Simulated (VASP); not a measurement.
# Pr2F3 (P-3m1) in VASP: a series of runs

The runs below take Pr2F3 through single point, relaxation of cell and atoms, with PBE.

Program: VASP 6.6.1. These are calculated values, not measurements. Logs are shortened: lines on timing, memory, paths and dates and some standing lists are left out, and cuts for length are marked.

### 1 The cell of the first run

Symmetry: P-3m1, No. 164, trigonal system. The conventional cell has a = 3.819 Å, b = 3.819 Å, c = 6.927 Å, α = 90.00°, β = 90.00°, γ = 120.00°. Pr (site symmetry 3m) has 7 F at 2.54 to 2.69 Å within 3.3 Å. Within 3.3 Å of F (site symmetry 3m) lie 4 Pr at 2.54 to 2.69 Å and 3 F at 2.63 Å. F (site symmetry -3m) has 6 Pr at 2.66 Å and 6 F at 3.52 Å within 3.6 Å.

### 2 Single point, PBE

INCAR reads:

```
SYSTEM = Pr2F3
  PREC = Accurate
  ENCUT = 600
  EDIFF = 1E-6
  ISMEAR = 0
  SIGMA = 0.2
  LREAL = .FALSE.
  LASPH = .TRUE.
  NELM = 200
  ALGO = Normal
  ISIF = 2
  LWAVE = .FALSE.
  LCHARG = .TRUE.
  GGA = PE
  LELF = .TRUE.
  LVHAR = .TRUE.
  NBANDS = 54
  GGA_COMPAT = .FALSE.
  LMAXMIX = 6
```

KPOINTS reads:

```
Automatic mesh
0
G
  6 4 4
  0 0 0
```

POSCAR reads:

```
Pr2F3
1.0
    1.9097299723     -3.3077493406      0.0000000000
   -5.7291899167     -3.3077493407      0.0000000000
    0.0000000000      0.0000000000     -6.9273944383
Pr F
4 6
Direct
    0.0000000000      0.6666666667      0.2153997844
    0.5000000000      0.1666666667      0.2153997844
    0.5000000000      0.8333333333      0.7846002156
    1.0000000000      0.3333333333      0.7846002156
    0.0000000000      0.6666666667      0.6034113547
    0.5000000000      0.1666666667      0.6034113547
    0.5000000000      0.8333333333      0.3965886453
    1.0000000000      0.3333333333      0.3965886453
    0.0000000000      1.0000000000      1.0000000000
    0.5000000000      0.5000000000      1.0000000000
```

Potentials or basis: VASP PAW PBE potentials, release 64 (Pr_3, F), 4f in core.

Run with:

```sh
> cat potpaw_PBE.64/Pr_3/POTCAR potpaw_PBE.64/F/POTCAR > POTCAR
> mpirun -np 1 vasp_std > vasp.out
```

OUTCAR:

```text
SYSTEM = Pr2F3
   PREC = Accurate
   ENCUT = 600
   EDIFF = 1E-6
   ISMEAR = 0
   LREAL = .FALSE.
   LASPH = .TRUE.
   NELM = 200
   ISIF = 2
   GGA = PE

 ion  position               nearest neighbor table
   1  0.000  0.667  0.215-   7 2.54   7 2.54   8 2.54   9 2.66  10 2.66  10 2.66   5 2.69   3 3.71
                             3 3.71   4 3.71   2 3.82   2 3.82   2 3.82   2 3.82
   2  0.500  0.167  0.215-   8 2.54   8 2.54   7 2.54  10 2.66   9 2.66   9 2.66   6 2.69   4 3.71
                             4 3.71   3 3.71   1 3.82   1 3.82   1 3.82   1 3.82
   3  0.500  0.833  0.785-   5 2.54   5 2.54   6 2.54  10 2.66   9 2.66   9 2.66   7 2.69   1 3.71
                             1 3.71   2 3.71   4 3.82   4 3.82   4 3.82   4 3.82
   4  0.000  0.333  0.785-   6 2.54   6 2.54   5 2.54   9 2.66  10 2.66  10 2.66   8 2.69   2 3.71
                             2 3.71   1 3.71   3 3.82   3 3.82   3 3.82   3 3.82
   5  0.000  0.667  0.603-   3 2.54   3 2.54   4 2.54   1 2.69
   6  0.500  0.167  0.603-   4 2.54   4 2.54   3 2.54   2 2.69
   7  0.500  0.833  0.397-   1 2.54   1 2.54   2 2.54   3 2.69
   8  0.000  0.333  0.397-   2 2.54   2 2.54   1 2.54   4 2.69
   9  0.000  0.000  0.000-   1 2.66   4 2.66   2 2.66   3 2.66   2 2.66   3 2.66
  10  0.500  0.500  0.000-   2 2.66   3 2.66   1 2.66   4 2.66   1 2.66   4 2.66

  LATTYP: Found a simple orthorhombic cell.
 ALAT       =     3.8194599445
 B/A-ratio  =     1.7320508076
 C/A-ratio  =     1.8137104562

  Lattice vectors:

 A1 = (   1.9097299723,  -3.3077493406,   0.0000000000)
 A2 = (  -5.7291899167,  -3.3077493407,   0.0000000000)
 A3 = (   0.0000000000,   0.0000000000,  -6.9273944383)

Analysis of symmetry for initial positions (statically):
=====================================================================
 Subroutine PRICEL returns following result:

  LATTYP: Found a hexagonal cell.
 ALAT       =     3.8194599445
 C/A-ratio  =     1.8137104562

  Lattice vectors:

 A1 = (  -1.9097299723,   3.3077493406,   0.0000000000)
 A2 = (   3.8194599445,   0.0000000001,   0.0000000000)
 A3 = (   0.0000000000,   0.0000000000,  -6.9273944383)

   2 primitive cells build up your supercell.

 Routine SETGRP: Setting up the symmetry group for a
 simple orthorhombic supercell.

 Subroutine GETGRP returns: Found  4 space group operations
 (whereof  4 operations were pure point group operations)
 out of a pool of  8 trial point group operations.

The static configuration has the point symmetry C_2h.

[... 137 lines left out ...]
   POTIM  = 0.5000    time-step for ionic-motion
   TEBEG  =    0.0;   TEEND  =   0.0 temperature during run
   PSTRESS=    0.0 pullay stress
   NELECT =      86.0000    total number of electrons
   NUPDOWN=      -1.0000    fix difference up-down
   EMIN   =  10.00;   EMAX   =-10.00  energy-range for DOS
   EFERMI =   0.00;   METHOD = LEGACY
   ISMEAR =     0;   SIGMA  =   0.20  broadening in eV -4-tet -1-fermi 0-gaus
   EFERMI_NEDOS =   21; number of points for ismear=-14 and -15
   IALGO  =     38    algorithm
   IMIX   =      4    mixing-type and parameters
     AMIX     =   0.40;   BMIX     =  1.00
     AMIX_MAG =   1.60;   BMIX_MAG =  1.00
  volume/ion in A,a.u.               =      17.50       118.12
  Fermi-wavevector in a.u.,A,eV,Ry     =   1.291803  2.441153 22.704777  1.668754
  Thomas-Fermi vector in A             =   2.423550
   LORBIT       =      0    0 simple, 1 ext, 2 COOP (PROOUT), +10 PAW based schemes
   GGA     = PE    functional components
   LHFCALC =     F    Hartree Fock is set to
   AEXX    =    0.0000 exact exchange contribution
   IVDW    =     0    specifies the selected vdW correction
   LEPSILON=     F    determine dielectric tensor
   LRPA    =     F    only Hartree local field effects (RPA)
 non-spin polarized calculation
 Gauss-broadening in eV      SIGMA  =   0.20
  energy-cutoff  :      600.00
  volume of cell :      175.04
 maximum number of plane-waves:      5863
 NGX is ok and might be reduce to    32

 number of electron      85.9999972 magnetization

 Free energy of the ion-electron system (eV)
  ---------------------------------------------------
  ext. energy  EPLUGINS =         0.00000000
  ---------------------------------------------------
  free energy    TOTEN  =       -57.59593905 eV

  energy without entropy =      -57.40284714  energy(sigma->0) =      -57.49939310

 E-fermi :   5.3192     XC(G=0): -10.1837

 val. band max:        5.3187759962   @ k =   0.0000   0.2500   0.5000
 cond. band min:       5.3206939847   @ k =   0.0000   0.2500  -0.2500
 fundamental gap:      0.0019179885
 Fermi energy:         5.3191510787

 k-point     1 :       0.0000    0.0000    0.0000
  band No.  band energies     occupation
      1     -32.2683      2.00000
      2     -32.1723      2.00000
      3     -32.1508      2.00000
      4     -32.1236      2.00000
      5     -21.2752      2.00000
      6     -21.2436      2.00000
[... 1357 lines left out ...]
     53       8.8031      0.00000
     54       8.8035      0.00000

 [... further k-points ...]

------------------------ aborting loop because EDIFF is reached ----------------------------------------

  FORCE on cell =-STRESS in cart. coord.  units (eV):
  Direction    XX          YY          ZZ          XY          YZ          ZX
  --------------------------------------------------------------------------------------
  -------------------------------------------------------------------------------------
  Total       -0.2115284     -0.2797244     -0.2711204      0.0590595     -0.0245574     -0.0425347
  in kB       -1.9361757     -2.5603920     -2.4816374      0.5405872     -0.2247805     -0.3893316
  external PRESSURE =      -2.3260684 kB  Pullay stress =       0.0000000 kB

 VOLUME and BASIS-vectors are now :
 -----------------------------------------------------------------------------
  energy-cutoff  :      600.00
  volume of cell :      175.04
      direct lattice vectors                 reciprocal lattice vectors
     1.909729972 -3.307749341  0.000000000     0.130908560 -0.226740276  0.000000000
    -5.729189917 -3.307749341  0.000000000    -0.130908560 -0.075580092  0.000000000
     0.000000000  0.000000000 -6.927394438     0.000000000  0.000000000 -0.144354419

 POSITION                                       TOTAL-FORCE (eV/Angst)
 -----------------------------------------------------------------------------------
     -3.81946     -2.20517     -1.49216        -0.000989     -0.000571     -0.021531
     -0.00000     -2.20517     -1.49216        -0.000989     -0.000571     -0.021531
     -3.81946     -4.41033     -5.43524         0.000989      0.000571      0.021531
     -1.90973     -1.10258     -5.43524         0.000989      0.000571      0.021531
     -3.81946     -2.20517     -4.18007        -0.007795     -0.004500     -0.020682
     -0.00000     -2.20517     -4.18007        -0.007795     -0.004500     -0.020682
     -3.81946     -4.41033     -2.74733         0.007795      0.004500      0.020682
     -1.90973     -1.10258     -2.74733         0.007795      0.004500      0.020682
      0.00000      0.00000      0.00000         0.000000      0.000000     -0.000000
     -1.90973     -3.30775      0.00000         0.000000     -0.000000     -0.000000
 -----------------------------------------------------------------------------------
    total drift:                                0.000000     -0.000000     -0.000000

  FREE ENERGIE OF THE ION-ELECTRON SYSTEM (eV)
  ---------------------------------------------------
  free  energy   TOTEN  =       -57.5959390544 eV

  energy  without entropy=      -57.4028471396  energy(sigma->0) =      -57.49939310
```

OSZICAR:

```text
N       E                     dE             d eps       ncg     rms          rms(c)
DAV:   1     0.810143877413E+03    0.81014E+03   -0.48855E+04  4320   0.172E+03
DAV:   2     0.765965815032E+01   -0.80248E+03   -0.78003E+03  4980   0.414E+02
DAV:   3    -0.580187614132E+02   -0.65678E+02   -0.64943E+02  5818   0.116E+02
DAV:   4    -0.611731626117E+02   -0.31544E+01   -0.31382E+01  6600   0.204E+01
DAV:   5    -0.612678567468E+02   -0.94694E-01   -0.94608E-01  5794   0.317E+00    0.146E+01
DAV:   6    -0.576917787313E+02    0.35761E+01   -0.18673E+01  4934   0.181E+01    0.727E+00
DAV:   7    -0.576309772553E+02    0.60801E-01   -0.14534E+00  6066   0.498E+00    0.363E+00
DAV:   8    -0.575927575818E+02    0.38220E-01   -0.18030E-01  5716   0.232E+00    0.673E-01
DAV:   9    -0.575931796859E+02   -0.42210E-03   -0.19530E-02  6426   0.657E-01    0.198E-01
DAV:  10    -0.575954335324E+02   -0.22538E-02   -0.46505E-03  5410   0.298E-01    0.122E-01
DAV:  11    -0.575958708185E+02   -0.43729E-03   -0.16696E-03  5480   0.224E-01    0.520E-02
DAV:  12    -0.575959460294E+02   -0.75211E-04   -0.30191E-04  4988   0.810E-02    0.313E-02
DAV:  13    -0.575959415745E+02    0.44549E-05   -0.12513E-04  5192   0.566E-02    0.135E-02
DAV:  14    -0.575959390786E+02    0.24958E-05   -0.20312E-05  4840   0.246E-02    0.342E-03
DAV:  15    -0.575959390544E+02    0.24280E-07   -0.50119E-06  4408   0.917E-03
   1 F= -.57595939E+02 E0= -.57499393E+02  d E =-.193092E+00
```

It took 3.9 min on 1 thread of Intel Xeon 6975P-C (Granite Rapids), shared host; peak memory 0.49 GiB.

What came out:

```yaml
Free_energy: -57.5959 eV
Pressure: -0.2 GPa
Largest_force: 0.023 eV/Å
Band_gap_on_the_k_mesh: zero (bands 43 and 44 overlap by 0.59 eV)
```

Forces on the atoms (eV/Å):
```
Pr  -0.001 -0.001 -0.022
Pr  -0.001 -0.001 -0.022
Pr   0.001  0.001  0.022
Pr   0.001  0.001  0.022
F   -0.008 -0.004 -0.021
F   -0.008 -0.004 -0.021
F    0.008  0.004  0.021
F    0.008  0.004  0.021
F    0.000  0.000  0.000
F    0.000  0.000  0.000
```

Stress tensor (GPa, compression positive):
```
-0.19  0.05 -0.04
 0.05 -0.26 -0.02
-0.04 -0.02 -0.25
```

Levels at points of the mesh, in eV from the Fermi level:
```tsv
k point	band 40	band 41	band 42	band 43	band 44	band 45	band 46	band 47
(0.00, 0.00, 0.00)	-6.38	-1.47	-1.11	-0.21	-0.12	0.60	0.61	1.20
(0.50, 0.00, 0.00)	-6.37	-0.50	-0.50	-0.34	-0.34	0.92	0.92	1.36
(0.00, 0.50, 0.00)	-6.50	-0.75	-0.75	-0.03	-0.03	0.70	0.70	0.85
(0.50, 0.50, 0.00)	-6.38	-1.47	-1.47	-0.12	-0.12	1.41	1.41	2.17
(0.00, 0.00, 0.50)	-6.33	-1.10	-0.27	-0.11	0.06	0.73	0.73	0.75
(0.50, 0.00, 0.50)	-6.40	-0.23	-0.23	-0.06	-0.06	1.12	1.12	1.23
(0.00, 0.50, 0.50)	-6.54	-0.50	-0.50	0.25	0.25	0.71	0.71	1.03
(0.50, 0.50, 0.50)	-6.33	-1.09	-1.09	-0.11	-0.11	1.31	1.31	1.80
```

Caveat: spin-orbit coupling is left out, which moves the levels of the heavy elements; the 4f electrons are frozen in the core, so they carry no moment and show no levels; the run has no spin polarisation.

### 3 Relaxation of cell and atoms, PBE

This run uses another cell than the first one: it holds 5 atoms, not 10.

INCAR reads:

```
SYSTEM = Pr2F3
ALGO     = Normal         ! electronic algorithm
EDIFF    = 1E-7           ! SCF threshold, eV
EDIFFG   = -0.01          ! ionic threshold
ENCUT    = 600            ! plane-wave cutoff, eV
GGA      = PE             ! functional
GGA_COMPAT= .FALSE.      
IBRION   = 2              ! ionic algorithm
ISIF     = 3              ! what is computed and relaxed
ISMEAR   = 0              ! smearing method
LASPH    = .TRUE.         ! aspherical terms in the spheres
LCHARG   = .FALSE.        ! write CHGCAR
LMAXMIX  = 6              ! l up to which the mixer works
LREAL    = .FALSE.        ! projectors in reciprocal space
LWAVE    = .FALSE.        ! write WAVECAR
NELM     = 200            ! most SCF steps
NELMIN   = 4            
NSW      = 100            ! ionic steps
PREC     = Accurate       ! precision mode
SIGMA    = 0.1            ! smearing width, eV
```

KPOINTS reads:

```
k-points
0
G
  12 12 6
  0 0 0
```

POSCAR reads:

```
Pr2F3
1.0
    3.8285448601      0.0000000000      0.0000000000
   -1.9142724301      3.3156171084      0.0000000000
    0.0000000000      0.0000000000      6.9288663759
Pr F
2 3
Direct
    0.6666666667      0.3333333333      0.7844584518
    0.3333333333      0.6666666667      0.2155415482
    0.6666666667      0.3333333333      0.3963481110
    0.3333333333      0.6666666667      0.6036518890
    0.0000000000      0.0000000000      0.0000000000
```

Potentials or basis: VASP PAW PBE potentials, release 64 (Pr_3, F), 4f in core.

Run with:

```sh
> cat potpaw_PBE.64/Pr_3/POTCAR potpaw_PBE.64/F/POTCAR > POTCAR
> mpirun -np 1 vasp_std > vasp.out
```

OUTCAR:

```text
SYSTEM = Pr2F3
   EDIFF = 1E-7
   EDIFFG = -0.01
   ENCUT = 600
   GGA = PE
   IBRION = 2
   ISIF = 3
   ISMEAR = 0
   LASPH = .TRUE.
   LREAL = .FALSE.
   NELM = 200
   NELMIN = 4
   NSW = 100
   PREC = Accurate

 ion  position               nearest neighbor table
   1  0.667  0.333  0.784-   4 2.54   4 2.54   4 2.54   5 2.67   5 2.67   5 2.67   3 2.69   2 3.72
                             2 3.72   2 3.72
   2  0.333  0.667  0.216-   3 2.54   3 2.54   3 2.54   5 2.67   5 2.67   5 2.67   4 2.69   1 3.72
                             1 3.72   1 3.72
   3  0.667  0.333  0.396-   2 2.54   2 2.54   2 2.54   1 2.69
   4  0.333  0.667  0.604-   1 2.54   1 2.54   1 2.54   2 2.69
   5  0.000  0.000  0.000-   1 2.67   2 2.67   1 2.67   2 2.67   1 2.67   2 2.67

  LATTYP: Found a hexagonal cell.
 ALAT       =     3.8285448601
 C/A-ratio  =     1.8097910901

  Lattice vectors:

 A1 = (   3.8285448601,   0.0000000000,   0.0000000000)
 A2 = (  -1.9142724301,   3.3156171084,   0.0000000000)
 A3 = (   0.0000000000,   0.0000000000,   6.9288663759)

Analysis of symmetry for initial positions (statically):
=====================================================================
 Subroutine PRICEL returns:
[... 186 lines left out ...]
  -------------------------------------------------------------------------------------
  Total       -0.3638255     -0.3638255     -0.3521210      0.0000000      0.0000000     -0.0000000
  in kB       -6.6274036     -6.6274036     -6.4141951      0.0000000      0.0000000     -0.0000000
  external PRESSURE =      -6.5563341 kB  Pullay stress =       0.0000000 kB
[... 143 lines left out ...]
--------------------------------------- Ionic step        5  -------------------------------------------

 number of electron      43.0000008 magnetization

 Free energy of the ion-electron system (eV)
  ---------------------------------------------------
  ext. energy  EPLUGINS =         0.00000000
  ---------------------------------------------------
  free energy    TOTEN  =       -28.76237113 eV

  energy without entropy =      -28.73084594  energy(sigma->0) =      -28.74660854

 E-fermi :   5.3633     XC(G=0): -10.2116

 val. band max:        5.3624027350   @ k =   0.0833   0.0000   0.3333
 cond. band min:       5.3752274884   @ k =   0.2500   0.1667   0.3333
 fundamental gap:      0.0128247534
 Fermi energy:         5.3632537876

 k-point     1 :       0.0000    0.0000    0.0000
  band No.  band energies     occupation
      1     -32.2114      2.00000
      2     -32.1111      2.00000
      3     -21.2469      2.00000
      4     -20.4421      2.00000
      5     -19.8370      2.00000
      6     -13.8789      2.00000
[... 661 lines left out ...]
     24       5.9675      0.00000
     25       6.4102      0.00000

 [... further k-points ...]

------------------------ aborting loop because EDIFF is reached ----------------------------------------

  FORCE on cell =-STRESS in cart. coord.  units (eV):
  Direction    XX          YY          ZZ          XY          YZ          ZX
  --------------------------------------------------------------------------------------
  -------------------------------------------------------------------------------------
  Total       -0.0126384     -0.0126384      0.0242931      0.0000000      0.0000000     -0.0000000
  in kB       -0.2327879     -0.2327879      0.4474579      0.0000000      0.0000000     -0.0000000
  external PRESSURE =      -0.0060393 kB  Pullay stress =       0.0000000 kB
[... 20 lines left out ...]
  FREE ENERGIE OF THE ION-ELECTRON SYSTEM (eV)
  ---------------------------------------------------
  free  energy   TOTEN  =       -28.7623711307 eV

  energy  without entropy=      -28.7308459403  energy(sigma->0) =      -28.74660854

 reached required accuracy - stopping structural energy minimisation
```

OSZICAR:

```text
N       E                     dE             d eps       ncg     rms          rms(c)
DAV:   1     0.385181387725E+03    0.38518E+03   -0.24426E+04  5000   0.182E+03
DAV:   2    -0.487026805376E+01   -0.39005E+03   -0.38602E+03  6037   0.413E+02
DAV:   3    -0.293942933009E+02   -0.24524E+02   -0.24294E+02  7074   0.104E+02
[... 44 lines left out ...]
DAV:   3    -0.287623716875E+02    0.11442E-04   -0.37595E-05  7055   0.408E-02    0.122E-02
DAV:   4    -0.287623697279E+02    0.19596E-05   -0.84165E-06  7290   0.193E-02    0.354E-03
DAV:   5    -0.287623703165E+02   -0.58857E-06   -0.62188E-07  7128   0.484E-03    0.231E-03
DAV:   6    -0.287623711416E+02   -0.82510E-06   -0.16383E-07  3505   0.344E-03    0.288E-04
DAV:   7    -0.287623711307E+02    0.10904E-07   -0.26223E-08  2520   0.124E-03
   5 F= -.28762371E+02 E0= -.28746609E+02  d E =-.173076E-03
```

CONTCAR:

```text
Pr2F3
   1.00000000000000
     3.8127301478949631    0.0000000000002382    0.0000000000000000
    -1.9063650739970686    3.3019211658764687   -0.0000000000000000
     0.0000000000000000    0.0000000000000000    6.9093727103305493
  Pr              F
     2     3
Direct
     0.6666666667000030    0.3333333332999970    0.7850116419425446
     0.3333333332999970    0.6666666667000030    0.2149883580574555
     0.6666666667000030    0.3333333332999970    0.3966614781486493
     0.3333333332999970    0.6666666667000030    0.6033385218513506
     0.0000000000000000    0.0000000000000000    0.0000000000000000

  0.00000000E+00  0.00000000E+00  0.00000000E+00
  0.00000000E+00  0.00000000E+00  0.00000000E+00
  0.00000000E+00  0.00000000E+00  0.00000000E+00
  0.00000000E+00  0.00000000E+00  0.00000000E+00
  0.00000000E+00  0.00000000E+00  0.00000000E+00
```

It took 5 min on 1 thread of Intel Xeon 6975P-C (Granite Rapids), shared host; peak memory 0.39 GiB.

What came out:

- Free energy: -28.7624 eV
- Relaxed volume: 17.40 Å³/atom
- Relaxed cell: a = 3.813 Å, b = 3.813 Å, c = 6.909 Å, α = 90.00°, β = 90.00°, γ = 120.00°
- Space group after relaxing (to 0.1 Å): P-3m1 (No. 164)
- Energy gained by relaxing: 0.4 meV/atom
- Ionic steps: 5
- Pressure after relaxing: 0.0 GPa
- Largest force after relaxing: 0.005 eV/Å
- Band gap on the k mesh: zero (an odd number of electrons rules out a gap without spin polarisation)

Forces on the atoms (eV/Å):
```
Pr   0.000  0.000 -0.005
Pr   0.000  0.000  0.005
F    0.000  0.000  0.000
F    0.000  0.000  0.000
F    0.000  0.000  0.000
```

The path:
```tsv
step	energy change (eV)	largest force (eV/Å)	pressure (GPa)	volume (Å³)
1	0.0000	0.0173	-0.66	87.95
2	-0.0019	0.0341	0.01	87.04
3	-0.0019	0.0340	0.01	87.04
4	-0.0021	0.0120	0.00	87.01
5	-0.0021	0.0054	0.00	86.98
```

Final structure:
```
CELL_PARAMETERS angstrom
3.81273 0.00000 0.00000
-1.90637 3.30192 0.00000
0.00000 0.00000 6.90937
ATOMIC_POSITIONS crystal
Pr 0.66667 0.33333 0.78501
Pr 0.33333 0.66667 0.21499
F 0.66667 0.33333 0.39666
F 0.33333 0.66667 0.60334
F 0.00000 0.00000 0.00000
```

Caveat: spin-orbit coupling is left out, which moves the levels of the heavy elements; the 4f electrons are frozen in the core, so they carry no moment and show no levels; an odd number of electrons without spin polarisation forces a metal; a magnetic or distorted state may lie lower; the run has no spin polarisation. Spin polarisation is off, so any magnetic state and its effect on volume and gap are missing.
